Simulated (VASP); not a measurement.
# TaN (Pm) in VASP: single point with r2SCAN

Aim: the single point of TaN with r2SCAN.

All numbers are computed with VASP 6.6.1; they aren't measurements. Logs are shortened: lines on timing, memory, paths and dates and some standing lists are left out, and cuts for length are marked.

## 1. The cell of the first run

Symmetry: Pm, No. 6, monoclinic system. Conventional cell: a = 2.862 Å, b = 2.883 Å, c = 2.939 Å, α = 90.00°, β = 117.40°, γ = 90.00°. Within 3.1 Å of Ta (site symmetry m) lie 6 N at 2.19 to 2.26 Å and 8 Ta at 2.86 to 3.01 Å. Within 3.1 Å of N (site symmetry m) lie 6 Ta at 2.19 to 2.26 Å and 8 N at 2.86 to 3.01 Å.

## 2. Single point, r2SCAN (strain -0.0600 x Voigt [0, 0, 0, 0, 0, 1])

POSCAR

```
TaN
1.0
    2.9379988584     -0.0881399658      0.0000000000
   -1.5453308786      2.5884516306      0.0000000000
    0.0000000000      0.0000000000      2.8830000000
Ta N
1 1
Direct
    0.3333333333      0.6666666667      0.5000000000
    0.0000000000      0.0000000000      0.0000000000
```

INCAR.step1

```
SYSTEM = TaN
ALGO     = Normal         ! electronic algorithm
EDIFF    = 1E-4           ! SCF threshold, eV
ENCUT    = 520            ! plane-wave cutoff, eV
GGA      = PE             ! functional
ISMEAR   = 0              ! smearing method
LASPH    = .True.         ! aspherical terms in the spheres
LCHARG   = .False.        ! write CHGCAR
LREAL    = .False.        ! projectors in reciprocal space
LWAVE    = .True.         ! write WAVECAR
NBANDS   = 15             ! bands
NELM     = 80             ! most SCF steps
PREC     = Accurate       ! precision mode
SIGMA    = 0.15           ! smearing width, eV
```

INCAR.step2

```
SYSTEM = TaN
ALGO     = Normal         ! electronic algorithm
EDIFF    = 1E-6           ! SCF threshold, eV
ENCUT    = 520            ! plane-wave cutoff, eV
ISIF     = 2              ! what is computed and relaxed
ISMEAR   = 0              ! smearing method
ISTART   = 1            
LASPH    = .True.         ! aspherical terms in the spheres
LCHARG   = .False.        ! write CHGCAR
LMIXTAU  = .True.       
LREAL    = .False.        ! projectors in reciprocal space
LWAVE    = .False.        ! write WAVECAR
METAGGA  = R2SCAN         ! meta-GGA
NBANDS   = 15             ! bands
NELM     = 80             ! most SCF steps
PREC     = Accurate       ! precision mode
SIGMA    = 0.15           ! smearing width, eV
```

KPOINTS

```
k-points
0
Gamma
  18 18 16
  0 0 0
```

Potentials or basis: VASP PAW PBE potentials, release 64 (Ta_pv, N).

Run with:

```bash
cat potpaw_PBE.64/Ta_pv/POTCAR potpaw_PBE.64/N/POTCAR > POTCAR
cp INCAR.step1 INCAR
mpirun -np 1 vasp_std > vasp.out
cp INCAR.step2 INCAR
mpirun -np 1 vasp_std > vasp.out
```

OUTCAR:

```text
SYSTEM = TaN
   EDIFF = 1E-6
   ENCUT = 520
   ISIF = 2
   ISMEAR = 0
   ISTART = 1
   LASPH = .True.
   LREAL = .False.
   METAGGA = R2SCAN
   NELM = 80
   PREC = Accurate

 ion  position               nearest neighbor table
   1  0.333  0.667  0.500-   2 2.19   2 2.19   2 2.23   2 2.23   2 2.26   2 2.26
   2  0.000  0.000  0.000-   1 2.19   1 2.19   1 2.23   1 2.23   1 2.26   1 2.26

  LATTYP: Found a simple monoclinic cell.
 ALAT       =     2.8620067301
 B/A-ratio  =     1.0073351574
 C/A-ratio  =     1.0270138884
 COS(beta)  =    -0.4601897227

  Lattice vectors:

 A1 = (   1.3926679798,   2.5003116648,   0.0000000000)
 A2 = (   0.0000000000,   0.0000000000,  -2.8830000000)
 A3 = (  -2.9379988584,   0.0881399658,   0.0000000000)

Analysis of symmetry for initial positions (statically):
=====================================================================
 Subroutine PRICEL returns:
 Original cell was already a primitive cell.

 Routine SETGRP: Setting up the symmetry group for a
 simple monoclinic supercell.

 Subroutine GETGRP returns: Found  2 space group operations
 (whereof  2 operations were pure point group operations)
 out of a pool of  4 trial point group operations.

The static configuration has the point symmetry C_1h.

Analysis of symmetry for dynamics (positions and initial velocities):
=====================================================================
 Subroutine PRICEL returns:
 Original cell was already a primitive cell.

 Routine SETGRP: Setting up the symmetry group for a
 simple monoclinic supercell.

 Subroutine GETGRP returns: Found  2 space group operations
 (whereof  2 operations were pure point group operations)
 out of a pool of  4 trial point group operations.

The dynamic configuration has the point symmetry C_1h.

 Subroutine INISYM returns: Found  2 space group operations
 (whereof  2 operations are pure point group operations),
 and found     1 'primitive' translations

----------------------------------------------------------------------------------------

                                     Primitive cell

  volume of cell :      21.5322

  direct lattice vectors                    reciprocal lattice vectors
     2.937998858 -0.088139966  0.000000000     0.346574989  0.206908650  0.000000000
    -1.545330879  2.588451631  0.000000000     0.011801305  0.393376839  0.000000000
     0.000000000  0.000000000  2.883000000     0.000000000  0.000000000  0.346860909

  length of vectors
     2.939320661  3.014652446  2.883000000     0.403640201  0.393553819  0.346860909

  position of ions in fractional coordinates (direct lattice)
     0.333333333  0.666666667  0.500000000
     0.000000000  0.000000000  0.000000000

  ion indices of the primitive-cell ions
   primitive index   ion index
                 1           1
                 2           2

----------------------------------------------------------------------------------------

 KPOINTS: k-points

Automatic generation of k-mesh.
 Grid dimensions read from file:
 generate k-points for:   18   18   16

 Generating k-lattice:

  Cartesian coordinates                     Fractional coordinates (reciprocal lattice)
     0.019254166  0.011494925  0.000000000     0.055555556  0.000000000  0.000000000
     0.000655628  0.021854269  0.000000000     0.000000000  0.055555556  0.000000000
     0.000000000  0.000000000  0.021678807     0.000000000  0.000000000  0.062500000

  Length of vectors
     0.022424456  0.021864101  0.021678807

  Shift w.r.t. Gamma in fractional coordinates (k-lattice)
     0.000000000  0.000000000  0.000000000

 Subroutine IBZKPT returns following result:
 ===========================================

 Found   1476 irreducible k-points:

 Following reciprocal coordinates:
            Coordinates               Weight
  0.000000  0.000000  0.000000      1.000000
  0.055556 -0.000000  0.000000      2.000000
  0.111111 -0.000000  0.000000      2.000000
  0.166667  0.000000  0.000000      2.000000
  0.222222 -0.000000  0.000000      2.000000
  0.277778  0.000000  0.000000      2.000000
[... 16 lines left out ...]
 -0.333333  0.055556  0.000000      2.000000
 -0.277778  0.055556  0.000000      2.000000
 [... further k-points ...]
   k-points           NKPTS =   1476   k-points in BZ     NKDIM =   1476   number of bands    NBANDS=     15
   number of dos      NEDOS =    301   number of ions     NIONS =      2
   total plane-waves  NPLWV =  13824
   dimension x,y,z NGX =    24 NGY =   24 NGZ =   24
   dimension x,y,z NGXF=    48 NGYF=   48 NGZF=   48
   ions per type =               1   1
   NGX,Y,Z   is equivalent  to a cutoff of  13.57, 13.24, 13.84 a.u.
   NGXF,Y,Z  is equivalent  to a cutoff of  27.15, 26.47, 27.68 a.u.
 SYSTEM =  TaN
   PREC   = accura    normal or accurate (medium, high low for compatibility)
   ISTART =      1    job   : 0-new  1-cont  2-samecut
   ICHARG =      0    charge: 1-file 2-atom 10-const
   ISPIN  =      1    spin polarized calculation?
   LNONCOLLINEAR =      F non collinear calculations
   LSORBIT =      F    spin-orbit coupling
   LASPH  =      T    aspherical Exc in radial PAW
   ENCUT  =  520.0 eV  38.22 Ry    6.18 a.u.   5.47  5.61  5.36*2*pi/ulx,y,z
   NELM   =     80;   NELMIN=  2; NELMDL=  0     # of ELM steps
   EDIFF  = 0.1E-05   stopping-criterion for ELM
   LREAL  =      F    real-space projection
   EDIFFG = 0.1E-04   stopping-criterion for IOM
   NSW    =      0    number of steps for IOM
   IBRION =     -1    ionic relax: 0-MD 1-quasi-New 2-CG
   NFREE  =      0    steps in history (QN), initial steepest desc. (CG)
   ISIF   =      2    stress and relaxation
   ISYM   =      2    0-nonsym 1-usesym 2-fastsym
   POTIM  = 0.5000    time-step for ionic-motion
   TEBEG  =    0.0;   TEEND  =   0.0 temperature during run
   PSTRESS=    0.0 pullay stress
   NELECT =      16.0000    total number of electrons
   NUPDOWN=      -1.0000    fix difference up-down
   EMIN   =  10.00;   EMAX   =-10.00  energy-range for DOS
   EFERMI =   0.00;   METHOD = LEGACY
   ISMEAR =     0;   SIGMA  =   0.15  broadening in eV -4-tet -1-fermi 0-gaus
   EFERMI_NEDOS =   21; number of points for ismear=-14 and -15
   IALGO  =     38    algorithm
   IMIX   =      4    mixing-type and parameters
     AMIX     =   0.40;   BMIX     =  1.00
     AMIX_MAG =   1.60;   BMIX_MAG =  1.00
  volume/ion in A,a.u.               =      10.77        72.65
  Fermi-wavevector in a.u.,A,eV,Ry     =   1.482811  2.802106 29.915498  2.198727
  Thomas-Fermi vector in A             =   2.596550
   LORBIT       =      0    0 simple, 1 ext, 2 COOP (PROOUT), +10 PAW based schemes
   METAGGA = R2SCAN    functional components
   LHFCALC =     F    Hartree Fock is set to
   AEXX    =    0.0000 exact exchange contribution
   IVDW    =     0    specifies the selected vdW correction
   LEPSILON=     F    determine dielectric tensor
   LRPA    =     F    only Hartree local field effects (RPA)
 non-spin polarized calculation
 Gauss-broadening in eV      SIGMA  =   0.15
  energy-cutoff  :      520.00
  volume of cell :       21.53
 maximum number of plane-waves:       594
 NGX is ok and might be reduce to    24

 number of electron      15.9999999 magnetization

 Free energy of the ion-electron system (eV)
  ---------------------------------------------------
  ext. energy  EPLUGINS =         0.00000000
  ---------------------------------------------------
  free energy    TOTEN  =       -60.33710225 eV

  energy without entropy =      -60.33659056  energy(sigma->0) =      -60.33684641

 E-fermi :   8.1416     XC(G=0): -14.3521

 val. band max:        8.0939630574   @ k =   0.0556  -0.0000   0.3125
 cond. band min:       8.1481792538   @ k =   0.0000   0.0000   0.3125
 fundamental gap:      0.0542161964
 Fermi energy:         8.1416090353

 k-point     1 :       0.0000    0.0000    0.0000
  band No.  band energies     occupation
      1     -27.9108      2.00000
      2     -27.7094      2.00000
      3     -27.5727      2.00000
      4     -10.5842      2.00000
      5       2.9922      2.00000
      6       3.6480      2.00000
      7       3.9998      2.00000
      8       5.0604      2.00000
      9      10.7023      0.00000
     10      11.5869      0.00000
     11      12.3494      0.00000
     12      12.4178      0.00000
     13      12.6118      0.00000
     14      18.8542      0.00000
     15      22.3128      0.00000

 k-point     2 :       0.0556   -0.0000    0.0000
  band No.  band energies     occupation
      1     -27.9058      2.00000
      2     -27.7203      2.00000
      3     -27.6097      2.00000
      4     -10.5151      2.00000
      5       3.0203      2.00000
      6       3.5149      2.00000
      7       4.0299      2.00000
      8       4.9646      2.00000
      9      10.9730      0.00000
     10      11.5949      0.00000
     11      12.2610      0.00000
     12      12.3109      0.00000
     13      12.7009      0.00000
     14      18.8542      0.00000
     15      22.3063      0.00000

 k-point     3 :       0.1111   -0.0000    0.0000
  band No.  band energies     occupation
      1     -27.8914      2.00000
      2     -27.7632      2.00000
      3     -27.7032      2.00000
      4     -10.3158      2.00000
      5       2.8353      2.00000
      6       3.3352      2.00000
      7       4.2527      2.00000
      8       4.7040      2.00000
      9      11.4622      0.00000
     10      11.7532      0.00000
     11      11.9322      0.00000
     12      12.1966      0.00000
     13      12.9366      0.00000
     14      18.8543      0.00000
     15      22.2835      0.00000
[... 343 lines left out ...]
 k-point    23 :      -0.3333    0.0556    0.0000
  band No.  band energies     occupation
      1     -28.3802      2.00000
      2     -27.9104      2.00000
      3     -27.7988      2.00000
      4      -9.0009      2.00000
      5       0.6103      2.00000
      6       3.3698      2.00000
      7       4.0446      2.00000
      8       5.3927      2.00000
      9      10.5117      0.00000
     10      11.3583      0.00000
     11      12.6297      0.00000
     12      13.9072      0.00000
     13      14.7779      0.00000
     14      18.8538      0.00000
     15      22.8750      0.00000

 k-point    24 :      -0.2778    0.0556    0.0000
  band No.  band energies     occupation
      1     -28.1958      2.00000
      2     -27.8504      2.00000
      3     -27.8274      2.00000
      4      -9.4053      2.00000
      5       1.1441      2.00000
      6       3.7207      2.00000
      7       3.9047      2.00000
      8       5.1911      2.00000
      9      10.4519      0.00000
     10      11.6031      0.00000
     11      12.2758      0.00000
     12      13.7481      0.00000
     13      14.0710      0.00000
     14      18.8542      0.00000
     15      22.5518      0.00000

 [... further k-points ...]

------------------------ aborting loop because EDIFF is reached ----------------------------------------

  FORCE on cell =-STRESS in cart. coord.  units (eV):
  Direction    XX          YY          ZZ          XY          YZ          ZX
  --------------------------------------------------------------------------------------
  -------------------------------------------------------------------------------------
  Total        0.2420375      0.3948339      0.3240191      1.9912073      0.0000000      0.0000000
  in kB       18.0096733     29.3790393     24.1098077    148.1629345      0.0000000      0.0000000
  external PRESSURE =      23.8328401 kB  Pullay stress =       0.0000000 kB

 VOLUME and BASIS-vectors are now :
 -----------------------------------------------------------------------------
  energy-cutoff  :      520.00
  volume of cell :       21.53
      direct lattice vectors                 reciprocal lattice vectors
     2.937998858 -0.088139966  0.000000000     0.346574989  0.206908650  0.000000000
    -1.545330879  2.588451631  0.000000000     0.011801305  0.393376839  0.000000000
     0.000000000  0.000000000  2.883000000     0.000000000  0.000000000  0.346860909

 POSITION                                       TOTAL-FORCE (eV/Angst)
 -----------------------------------------------------------------------------------
     -0.05089      1.69625      1.44150        -0.091273     -0.025898      0.000000
      0.00000      0.00000      0.00000         0.091273      0.025898      0.000000
 -----------------------------------------------------------------------------------
    total drift:                                0.000177      0.000066      0.000000

  FREE ENERGIE OF THE ION-ELECTRON SYSTEM (eV)
  ---------------------------------------------------
  free  energy   TOTEN  =       -60.3371022522 eV

  energy  without entropy=      -60.3365905634  energy(sigma->0) =      -60.33684641
```

Wall time 12 min (1 thread of Intel Xeon 6975P-C (Granite Rapids), shared host); peak memory 0.56 GiB.

Results:

| Quantity | Value |
| --- | --- |
| Free energy | -60.3371 eV |
| Pressure | 2.4 GPa |
| Largest force | 0.095 eV/Å |
| Band gap on the k mesh | zero (bands 8 and 9 overlap by 0.04 eV) |

Forces on the atoms (eV/Å):
```
Ta  -0.091 -0.026  0.000
N    0.091  0.026  0.000
```

Stress tensor (GPa, compression positive):
```
 1.80 14.82  0.00
14.82  2.94  0.00
 0.00  0.00  2.41
```

Caveat: the cell differs from its parent crystal (strain -0.0600 x Voigt [0, 0, 0, 0, 0, 1]); the PAW data sets were made with another functional, which shifts forces and pressure a little; spin-orbit coupling is left out, which moves the levels of the heavy elements.

The gap in the log of VASP goes by the Fermi energy; the results here count the filled bands.